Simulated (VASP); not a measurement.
Tl, 2 atoms in the cell. Symmetry: P-3m1, No. 164, trigonal system. The conventional cell has a = 3.456 Å, b = 3.456 Å, c = 5.525 Å, α = 90.00°, β = 90.00°, γ = 120.00°. Tl (site symmetry 3m) has 12 Tl at 3.40 to 3.46 Å within 4.5 Å. 

- Program: VASP 6.6.1
- Task: single point
- Functional: PBEsol
- Dispersion: D3(BJ)
- Potentials or basis: VASP PAW PBE potentials, release 64 (Tl_d)
- Cutoff: 500 eV
- k mesh: 9 × 9 × 5
- Occupations: methfessel-paxton, width 0.1 eV
- Spin: no spin polarisation
- Dipole correction: no
- Further INCAR settings: ALGO = Normal; EDIFF = 1e-06; NBANDS = 20

Potentials or basis: VASP PAW PBE potentials, release 64 (Tl_d).

Command:

```bash
$ cat potpaw_PBE.64/Tl_d/POTCAR > POTCAR
$ mpirun -np 1 vasp_std > vasp.out
```

Hardware: 1 thread of Intel Xeon 8481C, on a shared host.

Task: How long does it take, and how much memory?

Result: It took 45 s on 1 thread of Intel Xeon 8481C, on a shared host, peak memory 0.21 GiB. Counts: scf iterations 11, k points 50.
